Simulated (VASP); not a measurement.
# CoPdO2 (R-3m) in VASP: single point with PBE

Aim: the single point of CoPdO2 with PBE.

All numbers are computed with VASP 6.6.1; they aren't measurements. Logs are shortened: lines on timing, memory, paths and dates and some standing lists are left out, and cuts for length are marked.

**1. The cell of the first run**

The structure is trigonal, space group R-3m (No. 166). The conventional cell has a = 2.868 Å, b = 2.868 Å, c = 17.853 Å, α = 90.00°, β = 90.00°, γ = 120.00°. Within 2.5 Å of Co (site symmetry -3m) lie 6 O at 1.91 Å. Within 2.7 Å of Pd (site symmetry -3m) lie 2 O at 2.02 Å. O (site symmetry 3m) has 3 Co at 1.91 Å and 1 Pd at 2.02 Å and 3 O at 2.54 Å within 2.6 Å.

**2. Single point, PBE**

INCAR

```
PREC = Accurate
ENCUT = 520
EDIFF = 1E-7
ISMEAR = 0
SIGMA = 0.1
LREAL = False
LASPH = True
NELM = 80
ALGO = Normal
ISIF = 2
LWAVE = False
LCHARG = True
GGA = PE
LELF = True
LVHAR = True
NBANDS = 24
```

KPOINTS

```
Automatic mesh
0
Gamma
  18 18 18
```

POSCAR

```
CoPdO2
1.0
    1.4341927325      0.8280315602      5.9510278841
   -1.4341927325      0.8280315602      5.9510278841
    0.0000000000     -1.6560631203      5.9510278841
Co Pd O
1 1 2
Direct
    0.5000000000      0.5000000000      0.5000000000
    0.0000000000      0.0000000000      0.0000000000
    0.1128973165      0.1128973165      0.1128973165
    0.8871026835      0.8871026835      0.8871026835
```

Potentials or basis: VASP PAW PBE potentials, release 64 (Co, Pd, O).

The run is started by

```sh
cat potpaw_PBE.64/Co/POTCAR potpaw_PBE.64/Pd/POTCAR potpaw_PBE.64/O/POTCAR > POTCAR
mpirun -np 1 vasp_std > vasp.out
```

OUTCAR:

```text
PREC = Accurate
   ENCUT = 520
   EDIFF = 1E-7
   ISMEAR = 0
   LREAL = False
   LASPH = True
   NELM = 80
   ISIF = 2
   GGA = PE

 ion  position               nearest neighbor table
   1  0.500  0.500  0.500-   3 1.91   4 1.91   3 1.91   3 1.91   4 1.91   4 1.91
   2  0.000  0.000  0.000-   3 2.02   4 2.02
   3  0.113  0.113  0.113-   1 1.91   1 1.91   1 1.91   2 2.02
   4  0.887  0.887  0.887-   1 1.91   1 1.91   1 1.91   2 2.02

  LATTYP: Found a trigonal (rhomboedric) cell.
 ALAT       =     6.1771577555
 COS(alpha) =     0.8921878653

  Lattice vectors:

 A1 = (   1.4341927325,   0.8280315602,   5.9510278841)
 A2 = (  -1.4341927325,   0.8280315602,   5.9510278841)
 A3 = (   0.0000000000,  -1.6560631203,   5.9510278841)

Analysis of symmetry for initial positions (statically):
=====================================================================
 Subroutine PRICEL returns:
 Original cell was already a primitive cell.

 Routine SETGRP: Setting up the symmetry group for a
 trigonal (rhombohedral) supercell.

 Subroutine GETGRP returns: Found 12 space group operations
 (whereof 12 operations were pure point group operations)
 out of a pool of 12 trial point group operations.

The static configuration has the point symmetry D_3d.

Analysis of symmetry for dynamics (positions and initial velocities):
=====================================================================
 Subroutine PRICEL returns:
 Original cell was already a primitive cell.

 Routine SETGRP: Setting up the symmetry group for a
 trigonal (rhombohedral) supercell.

 Subroutine GETGRP returns: Found 12 space group operations
 (whereof 12 operations were pure point group operations)
 out of a pool of 12 trial point group operations.

The dynamic configuration has the point symmetry D_3d.

 Subroutine INISYM returns: Found 12 space group operations
 (whereof 12 operations are pure point group operations),
 and found     1 'primitive' translations

----------------------------------------------------------------------------------------

                                     Primitive cell

  volume of cell :      42.4031

  direct lattice vectors                    reciprocal lattice vectors
     1.434192732  0.828031560  5.951027884     0.348628179  0.201280573  0.056012733
    -1.434192732  0.828031560  5.951027884    -0.348628179  0.201280573  0.056012733
     0.000000000 -1.656063120  5.951027884     0.000000000 -0.402561145  0.056012733

  length of vectors
     6.177157755  6.177157755  6.177157755     0.406439297  0.406439297  0.406439297

  position of ions in fractional coordinates (direct lattice)
     0.500000000  0.500000000  0.500000000
     0.000000000  0.000000000  0.000000000
     0.112897317  0.112897317  0.112897317
     0.887102683  0.887102683  0.887102683

  ion indices of the primitive-cell ions
   primitive index   ion index
                 1           1
                 2           2
                 3           3
                 4           4

----------------------------------------------------------------------------------------

 KPOINTS: Automatic mesh

Automatic generation of k-mesh.
 Grid dimensions read from file:
 generate k-points for:   18   18   18

 Generating k-lattice:

  Cartesian coordinates                     Fractional coordinates (reciprocal lattice)
     0.019368232  0.011182254  0.003111818     0.055555556  0.000000000  0.000000000
    -0.019368232  0.011182254  0.003111818     0.000000000  0.055555556  0.000000000
     0.000000000 -0.022364508  0.003111818    -0.000000000 -0.000000000  0.055555556

  Length of vectors
     0.022579961  0.022579961  0.022579961

  Shift w.r.t. Gamma in fractional coordinates (k-lattice)
     0.000000000  0.000000000  0.000000000

 Subroutine IBZKPT returns following result:
 ===========================================

 Found    580 irreducible k-points:

 Following reciprocal coordinates:
            Coordinates               Weight
  0.000000  0.000000  0.000000      1.000000
  0.055556 -0.000000 -0.000000      6.000000
  0.111111 -0.000000 -0.000000      6.000000
  0.166667  0.000000 -0.000000      6.000000
  0.222222  0.000000 -0.000000      6.000000
  0.277778  0.000000 -0.000000      6.000000
[... 16 lines left out ...]
 -0.277778  0.055556  0.000000     12.000000
 -0.222222  0.055556  0.000000     12.000000
 [... further k-points ...]
   k-points           NKPTS =    580   k-points in BZ     NKDIM =    580   number of bands    NBANDS=     24
   number of dos      NEDOS =    301   number of ions     NIONS =      4
   total plane-waves  NPLWV = 110592
   dimension x,y,z NGX =    48 NGY =   48 NGZ =   48
   dimension x,y,z NGXF=    96 NGYF=   96 NGZF=   96
   ions per type =               1   1   2
   NGX,Y,Z   is equivalent  to a cutoff of  12.92, 12.92, 12.92 a.u.
   NGXF,Y,Z  is equivalent  to a cutoff of  25.84, 25.84, 25.84 a.u.
 SYSTEM =  unknown system
   PREC   = accura    normal or accurate (medium, high low for compatibility)
   ISTART =      0    job   : 0-new  1-cont  2-samecut
   ICHARG =      2    charge: 1-file 2-atom 10-const
   ISPIN  =      1    spin polarized calculation?
   LNONCOLLINEAR =      F non collinear calculations
   LSORBIT =      F    spin-orbit coupling
   LASPH  =      T    aspherical Exc in radial PAW
   ENCUT  =  520.0 eV  38.22 Ry    6.18 a.u.  11.49 11.49 11.49*2*pi/ulx,y,z
   NELM   =     80;   NELMIN=  2; NELMDL= -5     # of ELM steps
   EDIFF  = 0.1E-06   stopping-criterion for ELM
   LREAL  =      F    real-space projection
   EDIFFG = 0.1E-05   stopping-criterion for IOM
   NSW    =      0    number of steps for IOM
   IBRION =     -1    ionic relax: 0-MD 1-quasi-New 2-CG
   NFREE  =      0    steps in history (QN), initial steepest desc. (CG)
   ISIF   =      2    stress and relaxation
   ISYM   =      2    0-nonsym 1-usesym 2-fastsym
   POTIM  = 0.5000    time-step for ionic-motion
   TEBEG  =    0.0;   TEEND  =   0.0 temperature during run
   PSTRESS=    0.0 pullay stress
   NELECT =      31.0000    total number of electrons
   NUPDOWN=      -1.0000    fix difference up-down
   EMIN   =  10.00;   EMAX   =-10.00  energy-range for DOS
   EFERMI =   0.00;   METHOD = LEGACY
   ISMEAR =     0;   SIGMA  =   0.10  broadening in eV -4-tet -1-fermi 0-gaus
   EFERMI_NEDOS =   21; number of points for ismear=-14 and -15
   IALGO  =     38    algorithm
   IMIX   =      4    mixing-type and parameters
     AMIX     =   0.40;   BMIX     =  1.00
     AMIX_MAG =   1.60;   BMIX_MAG =  1.00
  volume/ion in A,a.u.               =      10.60        71.54
  Fermi-wavevector in a.u.,A,eV,Ry     =   1.474788  2.786945 29.592656  2.174999
  Thomas-Fermi vector in A             =   2.589516
   LORBIT       =      0    0 simple, 1 ext, 2 COOP (PROOUT), +10 PAW based schemes
   GGA     = PE    functional components
   LHFCALC =     F    Hartree Fock is set to
   AEXX    =    0.0000 exact exchange contribution
   IVDW    =     0    specifies the selected vdW correction
   LEPSILON=     F    determine dielectric tensor
   LRPA    =     F    only Hartree local field effects (RPA)
 non-spin polarized calculation
 Gauss-broadening in eV      SIGMA  =   0.10
  energy-cutoff  :      520.00
  volume of cell :       42.40
 maximum number of plane-waves:      1169
 NGX is ok and might be reduce to    48
   NGX = 23   NGY = 23   NGZ = 23

 number of electron      31.0000001 magnetization

 Free energy of the ion-electron system (eV)
  ---------------------------------------------------
  ext. energy  EPLUGINS =         0.00000000
  ---------------------------------------------------
  free energy    TOTEN  =       -25.60255656 eV

  energy without entropy =      -25.59804923  energy(sigma->0) =      -25.60030289

 E-fermi :   7.4005     XC(G=0): -12.2935

 val. band max:        7.3900265513   @ k =   0.4444   0.0556   0.0556
 cond. band min:       7.4014157286   @ k =   0.5000   0.1111   0.1111
 fundamental gap:      0.0113891774
 Fermi energy:         7.4004721213

 k-point     1 :       0.0000    0.0000    0.0000
  band No.  band energies     occupation
      1     -13.3410      2.00000
      2     -11.4936      2.00000
      3      -0.8817      2.00000
      4       1.4653      2.00000
      5       1.4653      2.00000
      6       2.5561      2.00000
[... 16 lines left out ...]
     23      24.6775      0.00000
     24      25.0632      0.00000

 k-point     2 :       0.0556   -0.0000   -0.0000
  band No.  band energies     occupation
      1     -13.3066      2.00000
      2     -11.4919      2.00000
      3      -0.8428      2.00000
      4       1.3769      2.00000
      5       1.4838      2.00000
      6       2.6173      2.00000
[... 16 lines left out ...]
     23      24.5538      0.00000
     24      24.6725      0.00000

 k-point     3 :       0.1111   -0.0000   -0.0000
  band No.  band energies     occupation
      1     -13.2063      2.00000
      2     -11.4873      2.00000
      3      -0.7302      2.00000
      4       1.1645      2.00000
      5       1.5376      2.00000
      6       2.7645      2.00000
[... 16 lines left out ...]
     23      23.7589      0.00000
     24      24.1008      0.00000
[... 514 lines left out ...]
 k-point    23 :      -0.2778    0.0556    0.0000
  band No.  band energies     occupation
      1     -12.4767      2.00000
      2     -11.4810      2.00000
      3      -0.0509      2.00000
      4       0.4177      2.00000
      5       1.6440      2.00000
      6       1.9158      2.00000
[... 16 lines left out ...]
     23      21.0016      0.00000
     24      22.6464      0.00000

 k-point    24 :      -0.2222    0.0556    0.0000
  band No.  band energies     occupation
      1     -12.7137      2.00000
      2     -11.4720      2.00000
      3      -0.2432      2.00000
      4       0.5878      2.00000
      5       1.7330      2.00000
      6       2.1571      2.00000
[... 16 lines left out ...]
     23      21.5428      0.00000
     24      21.9960      0.00000

 [... further k-points ...]

------------------------ aborting loop because EDIFF is reached ----------------------------------------

  FORCE on cell =-STRESS in cart. coord.  units (eV):
  Direction    XX          YY          ZZ          XY          YZ          ZX
  --------------------------------------------------------------------------------------
  -------------------------------------------------------------------------------------
  Total       -0.2739509     -0.2739509     -0.3070842      0.0000000     -0.0000000      0.0000000
  in kB      -10.3510783    -10.3510783    -11.6030038      0.0000000     -0.0000000      0.0000000
  external PRESSURE =     -10.7683868 kB  Pullay stress =       0.0000000 kB

 VOLUME and BASIS-vectors are now :
 -----------------------------------------------------------------------------
  energy-cutoff  :      520.00
  volume of cell :       42.40
      direct lattice vectors                 reciprocal lattice vectors
     1.434192732  0.828031560  5.951027884     0.348628179  0.201280573  0.056012733
    -1.434192732  0.828031560  5.951027884    -0.348628179  0.201280573  0.056012733
     0.000000000 -1.656063120  5.951027884     0.000000000 -0.402561145  0.056012733

 POSITION                                       TOTAL-FORCE (eV/Angst)
 -----------------------------------------------------------------------------------
      0.00000      0.00000      8.92654         0.000000     -0.000000      0.000000
      0.00000      0.00000      0.00000         0.000000     -0.000000      0.000000
      0.00000      0.00000      2.01557         0.000000     -0.000000     -0.046567
      0.00000      0.00000     15.83752         0.000000      0.000000      0.046567
 -----------------------------------------------------------------------------------
    total drift:                               -0.000000     -0.000000      0.000000

  FREE ENERGIE OF THE ION-ELECTRON SYSTEM (eV)
  ---------------------------------------------------
  free  energy   TOTEN  =       -25.6025565560 eV

  energy  without entropy=      -25.5980492317  energy(sigma->0) =      -25.60030289
```

Run time: 44 min. Hardware: 1 thread of Intel Xeon Platinum 8488C (Sapphire Rapids), shared host; peak memory 0.81 GiB.

What came out:

* Free energy: -25.6026 eV
* Pressure: -1.1 GPa
* Largest force: 0.047 eV/Å
* Band gap on the k mesh: zero (an odd number of electrons rules out a gap without spin polarisation)

Forces in eV/Å, atoms in the order of the input:
```
Co   0.000  0.000  0.000
Pd   0.000  0.000  0.000
O    0.000  0.000 -0.047
O    0.000  0.000  0.047
```

Stress tensor (GPa, compression positive):
```
-1.04  0.00  0.00
 0.00 -1.04  0.00
 0.00  0.00 -1.16
```

Levels at points of the mesh, in eV from the Fermi level:
```csv
k point,band 13,band 14,band 15,band 16,band 17,band 18,band 19,band 20
"(0.00, 0.00, 0.00)",-1.63,-1.39,-1.39,-0.92,2.07,2.07,2.85,6.44
"(0.50, 0.00, 0.00)",-1.00,-0.74,-0.32,0.79,1.27,1.66,3.55,8.18
"(0.50, 0.50, 0.00)",-0.99,-0.81,-0.32,0.15,1.95,2.01,3.57,8.88
"(0.50, 0.50, 0.50)",-1.53,-0.73,-0.73,-0.47,1.79,1.79,4.05,5.27
```

Caveat: an odd number of electrons without spin polarisation forces a metal; a magnetic or distorted state may lie lower; the run has no spin polarisation; semilocal functionals often make such compounds metallic where correlation or magnetic order opens a gap, which also shifts bond lengths.
